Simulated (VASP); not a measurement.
# CdS (P6_3mc) in VASP: single point with HSE06

Aim: the single point of CdS with HSE06.

Program: VASP 6.6.1. These are calculated values, not measurements. Logs are shortened: lines on timing, memory, paths and dates and some standing lists are left out, and cuts for length are marked.

### 1 The cell of the first run

It takes space group P6_3mc (No. 186, hexagonal). The conventional cell has a = 4.166 Å, b = 4.166 Å, c = 6.644 Å, α = 90.00°, β = 90.00°, γ = 120.00°. Cd (site symmetry 3m) has 4 S at 2.53 Å within 3.3 Å. S (site symmetry 3m) has 4 Cd at 2.53 Å within 3.3 Å.

### 2 Single point, HSE06

POSCAR reads:

```
CdS
1.0
    4.1662911592      0.0000000000      0.0000000000
   -2.0831455796      3.6081139834      0.0000000000
    0.0000000000      0.0000000000      6.6440435932
Cd S
2 2
Direct
    0.3333333333      0.6666666667     -0.0021078141
    0.6666666667      0.3333333333      0.4978921859
    0.3333333333      0.6666666667      0.3791078141
    0.6666666667      0.3333333333      0.8791078141
```

INCAR.step1 reads:

```
PREC = Accurate
ENCUT = 520
EDIFF = 1E-5
ISMEAR = 0
SIGMA = 0.01
LREAL = F
LASPH = T
NELM = 80
ALGO = Normal
ISIF = 2
LWAVE = T
GGA = PE
NBANDS = 26
KPAR = 4
```

INCAR.step2 reads:

```
PREC = Accurate
ENCUT = 520
EDIFF = 1E-6
ISMEAR = 0
SIGMA = 0.01
LREAL = F
LASPH = T
NELM = 80
ALGO = Normal
ISIF = 2
LWAVE = F
LCHARG = T
GGA = PE
LHFCALC = T
HFSCREEN = 0.2079
PRECFOCK = Normal
LVHAR = T
ISTART = 1
NBANDS = 26
KPAR = 4
```

KPOINTS reads:

```
Automatic mesh
0
Gamma
  6 6 4
```

Potentials or basis: VASP PAW PBE potentials, release 64 (Cd, S).

The run is started by

```sh
$ cat potpaw_PBE.64/Cd/POTCAR potpaw_PBE.64/S/POTCAR > POTCAR
$ cp INCAR.step1 INCAR
$ mpirun -np 4 vasp_std > vasp.out
$ cp INCAR.step2 INCAR
$ mpirun -np 4 vasp_std > vasp.out
```

OUTCAR:

```text
PREC = Accurate
   ENCUT = 520
   EDIFF = 1E-6
   ISMEAR = 0
   LREAL = F
   LASPH = T
   NELM = 80
   ISIF = 2
   GGA = PE
   LHFCALC = T
   HFSCREEN = 0.2079
   PRECFOCK = Normal
   ISTART = 1

 ion  position               nearest neighbor table
   1  0.333  0.667  0.998-   4 2.53   4 2.53   4 2.53   3 2.53
   2  0.667  0.333  0.498-   3 2.53   3 2.53   3 2.53   4 2.53
   3  0.333  0.667  0.379-   2 2.53   2 2.53   2 2.53   1 2.53
   4  0.667  0.333  0.879-   1 2.53   1 2.53   1 2.53   2 2.53

  LATTYP: Found a hexagonal cell.
 ALAT       =     4.1662911592
 C/A-ratio  =     1.5947141809

  Lattice vectors:

 A1 = (   4.1662911592,   0.0000000000,   0.0000000000)
 A2 = (  -2.0831455796,   3.6081139834,   0.0000000000)
 A3 = (   0.0000000000,   0.0000000000,   6.6440435932)

Analysis of symmetry for initial positions (statically):
=====================================================================
 Subroutine PRICEL returns:
 Original cell was already a primitive cell.

 Routine SETGRP: Setting up the symmetry group for a
 hexagonal supercell.

 Subroutine GETGRP returns: Found 12 space group operations
 (whereof  6 operations were pure point group operations)
 out of a pool of 24 trial point group operations.

The static configuration has the point symmetry C_3v.
 The point group associated with its full space group is C_6v.

Analysis of symmetry for dynamics (positions and initial velocities):
=====================================================================
 Subroutine PRICEL returns:
 Original cell was already a primitive cell.

 Routine SETGRP: Setting up the symmetry group for a
 hexagonal supercell.

 Subroutine GETGRP returns: Found 12 space group operations
 (whereof  6 operations were pure point group operations)
 out of a pool of 24 trial point group operations.

The dynamic configuration has the point symmetry C_3v.
 The point group associated with its full space group is C_6v.

 Subroutine INISYM returns: Found 12 space group operations
 (whereof  6 operations are pure point group operations),
 and found     1 'primitive' translations

----------------------------------------------------------------------------------------

                                     Primitive cell

  volume of cell :      99.8763

  direct lattice vectors                    reciprocal lattice vectors
     4.166291159  0.000000000  0.000000000     0.240021631  0.138576553  0.000000000
    -2.083145580  3.608113983  0.000000000     0.000000000  0.277153107  0.000000000
     0.000000000  0.000000000  6.644043593     0.000000000  0.000000000  0.150510752

  length of vectors
     4.166291159  4.166291159  6.644043593     0.277153107  0.277153107  0.150510752

  position of ions in fractional coordinates (direct lattice)
     0.333333333  0.666666667  0.997892186
     0.666666667  0.333333333  0.497892186
     0.333333333  0.666666667  0.379107814
     0.666666667  0.333333333  0.879107814

  ion indices of the primitive-cell ions
   primitive index   ion index
                 1           1
                 2           2
                 3           3
                 4           4

----------------------------------------------------------------------------------------

 KPOINTS: Automatic mesh

Automatic generation of k-mesh.
 Grid dimensions read from file:
 generate k-points for:    6    6    4

 Generating k-lattice:

  Cartesian coordinates                     Fractional coordinates (reciprocal lattice)
     0.040003605  0.023096092  0.000000000     0.166666667  0.000000000  0.000000000
     0.000000000  0.046192184  0.000000000     0.000000000  0.166666667  0.000000000
     0.000000000  0.000000000  0.037627688     0.000000000  0.000000000  0.250000000

  Length of vectors
     0.046192184  0.046192184  0.037627688

  Shift w.r.t. Gamma in fractional coordinates (k-lattice)
     0.000000000  0.000000000  0.000000000

 Subroutine IBZKPT returns following result:
 ===========================================

 Found     21 irreducible k-points:

 Following reciprocal coordinates:
            Coordinates               Weight
  0.000000  0.000000  0.000000      1.000000
  0.166667  0.000000  0.000000      6.000000
  0.333333  0.000000  0.000000      6.000000
  0.500000  0.000000  0.000000      3.000000
  0.166667  0.166667  0.000000      6.000000
  0.333333  0.166667  0.000000     12.000000
[... 13 lines left out ...]
  0.333333  0.166667  0.500000     12.000000
  0.333333  0.333333  0.500000      2.000000
   k-points           NKPTS =     21   k-points in BZ     NKDIM =    144   number of bands    NBANDS=     26
   number of dos      NEDOS =    301   number of ions     NIONS =      4
   total plane-waves  NPLWV =  51200
   dimension x,y,z NGX =    32 NGY =   32 NGZ =   50
   dimension x,y,z NGXF=    64 NGYF=   64 NGZF=  100
   ions per type =               2   2
   NGX,Y,Z   is equivalent  to a cutoff of  12.77, 12.77, 12.51 a.u.
   NGXF,Y,Z  is equivalent  to a cutoff of  25.54, 25.54, 25.02 a.u.
 SYSTEM =  unknown system
   PREC   = accura    normal or accurate (medium, high low for compatibility)
   ISTART =      1    job   : 0-new  1-cont  2-samecut
   ICHARG =      0    charge: 1-file 2-atom 10-const
   ISPIN  =      1    spin polarized calculation?
   LNONCOLLINEAR =      F non collinear calculations
   LSORBIT =      F    spin-orbit coupling
   LASPH  =      T    aspherical Exc in radial PAW
   ENCUT  =  520.0 eV  38.22 Ry    6.18 a.u.   7.75  7.75 12.35*2*pi/ulx,y,z
   NELM   =     80;   NELMIN=  2; NELMDL=  0     # of ELM steps
   EDIFF  = 0.1E-05   stopping-criterion for ELM
   LREAL  =      F    real-space projection
   EDIFFG = 0.1E-04   stopping-criterion for IOM
   NSW    =      0    number of steps for IOM
   IBRION =     -1    ionic relax: 0-MD 1-quasi-New 2-CG
   NFREE  =      0    steps in history (QN), initial steepest desc. (CG)
   ISIF   =      2    stress and relaxation
   ISYM   =      3    0-nonsym 1-usesym 2-fastsym
   POTIM  = 0.5000    time-step for ionic-motion
   TEBEG  =    0.0;   TEEND  =   0.0 temperature during run
   PSTRESS=    0.0 pullay stress
   NELECT =      36.0000    total number of electrons
   NUPDOWN=      -1.0000    fix difference up-down
   EMIN   =  10.00;   EMAX   =-10.00  energy-range for DOS
   EFERMI =   0.00;   METHOD = LEGACY
   ISMEAR =     0;   SIGMA  =   0.01  broadening in eV -4-tet -1-fermi 0-gaus
   EFERMI_NEDOS =   21; number of points for ismear=-14 and -15
   IALGO  =     38    algorithm
   IMIX   =      1    mixing-type and parameters
     AMIX     =   0.40;   BMIX     =  1.00
     AMIX_MAG =   1.60;   BMIX_MAG =  1.00
  volume/ion in A,a.u.               =      24.97       168.50
  Fermi-wavevector in a.u.,A,eV,Ry     =   1.165078  2.201678 18.468630  1.357406
  Thomas-Fermi vector in A             =   2.301608
   LORBIT       =      0    0 simple, 1 ext, 2 COOP (PROOUT), +10 PAW based schemes
   GGA     = PE    functional components
   LHFCALC =     T    Hartree Fock is set to
   PRECFOCK=normal    Normal, Fast or Accurate (Low or Medium for compatibility)
   ENCUT4O =  -1.0   cutoff for four orbital integrals eV
   NKREDX  =     1    reduce k-point grid by
   NKREDY  =     1    reduce k-point grid by
   NKREDZ  =     1    reduce k-point grid by
   AEXX    =    0.2500 exact exchange contribution
   HFSCREEN=    0.2079 screening length (either q_TF or 0.3 A-1)
   HFSCREENC=   0.2079 screening length for correlation (either q_TF or 0.3 A-1)
   ENCUTFOCK=  -1.0 apply spherical cutoff to Coloumb kernel
   IVDW    =     0    specifies the selected vdW correction
   LEPSILON=     F    determine dielectric tensor
   LRPA    =     F    only Hartree local field effects (RPA)
 non-spin polarized calculation
 Gauss-broadening in eV      SIGMA  =   0.01
  energy-cutoff  :      520.00
  volume of cell :       99.88
 maximum number of plane-waves:      2712
 NGX is ok and might be reduce to    32

 number of electron      36.0000004 magnetization

 Free energy of the ion-electron system (eV)
  ---------------------------------------------------
  ext. energy  EPLUGINS =         0.00000000
  ---------------------------------------------------
  free energy    TOTEN  =       -15.23765641 eV

  energy without entropy =      -15.23765641  energy(sigma->0) =      -15.23765641

 E-fermi :   0.6819     XC(G=0):  -7.5636

 val. band max:        0.5986045245   @ k =   0.0000   0.0000   0.0000
 cond. band min:       2.8519704373   @ k =   0.0000   0.0000   0.0000
 fundamental gap:      2.2533659129
 Fermi energy:         0.6819432552

 k-point     1 :       0.0000    0.0000    0.0000
  band No.  band energies     occupation
      1     -12.9179      2.00000
      2     -12.4515      2.00000
      3      -8.1960      2.00000
      4      -8.1960      2.00000
      5      -8.1916      2.00000
      6      -8.1123      2.00000
[... 18 lines left out ...]
     25       9.3567      0.00000
     26       9.6702      0.00000

 k-point     2 :       0.1667    0.0000    0.0000
  band No.  band energies     occupation
      1     -12.8181      2.00000
      2     -12.4113      2.00000
      3      -8.1674      2.00000
      4      -8.1581      2.00000
      5      -8.1066      2.00000
      6      -8.0637      2.00000
[... 18 lines left out ...]
     25       9.3833      0.00000
     26       9.9792      0.00000

 k-point     3 :       0.3333    0.0000    0.0000
  band No.  band energies     occupation
      1     -12.6036      2.00000
      2     -12.3459      2.00000
      3      -8.1135      2.00000
      4      -8.0979      2.00000
      5      -7.9649      2.00000
      6      -7.9537      2.00000
[... 485 lines left out ...]
 k-point    20 :       0.3333    0.1667    0.5000
  band No.  band energies     occupation
      1     -12.3919      2.00000
      2     -12.3919      2.00000
      3      -8.0433      2.00000
      4      -8.0433      2.00000
      5      -7.9936      2.00000
      6      -7.9936      2.00000
[... 18 lines left out ...]
     25      10.2914      0.00000
     26      10.2914      0.00000

 k-point    21 :       0.3333    0.3333    0.5000
  band No.  band energies     occupation
      1     -12.3582      2.00000
      2     -12.3582      2.00000
      3      -8.0180      2.00000
      4      -8.0180      2.00000
      5      -7.9878      2.00000
      6      -7.9878      2.00000
[... 18 lines left out ...]
     25      11.0891      0.00000
     26      11.0891      0.00000

------------------------ aborting loop because EDIFF is reached ----------------------------------------

  FORCE on cell =-STRESS in cart. coord.  units (eV):
  Direction    XX          YY          ZZ          XY          YZ          ZX
  --------------------------------------------------------------------------------------
  -------------------------------------------------------------------------------------
  Total        0.8055567      0.8055567      1.3961819      0.0000000      0.0000000      0.0000000
  in kB       12.9224348     12.9224348     22.3970204      0.0000000      0.0000000      0.0000000
  external PRESSURE =      16.0806300 kB  Pullay stress =       0.0000000 kB

 VOLUME and BASIS-vectors are now :
 -----------------------------------------------------------------------------
  energy-cutoff  :      520.00
  volume of cell :       99.88
      direct lattice vectors                 reciprocal lattice vectors
     4.166291159  0.000000000  0.000000000     0.240021631  0.138576553  0.000000000
    -2.083145580  3.608113983  0.000000000     0.000000000  0.277153107  0.000000000
     0.000000000  0.000000000  6.644043593     0.000000000  0.000000000  0.150510752

 POSITION                                       TOTAL-FORCE (eV/Angst)
 -----------------------------------------------------------------------------------
     -0.00000      2.40541      6.63004        -0.000000      0.000000     -0.007268
      2.08315      1.20270      3.30802         0.000000     -0.000000     -0.007268
     -0.00000      2.40541      2.51881        -0.000000     -0.000000      0.007268
      2.08315      1.20270      5.84083        -0.000000      0.000000      0.007268
 -----------------------------------------------------------------------------------
    total drift:                                0.000000     -0.000010      0.000753

  FREE ENERGIE OF THE ION-ELECTRON SYSTEM (eV)
  ---------------------------------------------------
  free  energy   TOTEN  =       -15.2376564052 eV

  energy  without entropy=      -15.2376564052  energy(sigma->0) =      -15.23765641
```

Wall time 28 min (4 MPI ranks of Intel Xeon 6975P-C (Granite Rapids), shared host); peak memory 0.39 GiB.

What came out:

- Free energy: -15.2377 eV
- Pressure: 1.6 GPa
- Largest force: 0.007 eV/Å
- Band gap on the k mesh: 2.25 eV

Forces on the atoms (eV/Å):
```
Cd   0.000  0.000 -0.007
Cd   0.000  0.000 -0.007
S    0.000  0.000  0.007
S    0.000  0.000  0.007
```

Caveat: the PAW data sets were made with another functional, which shifts forces and pressure a little.
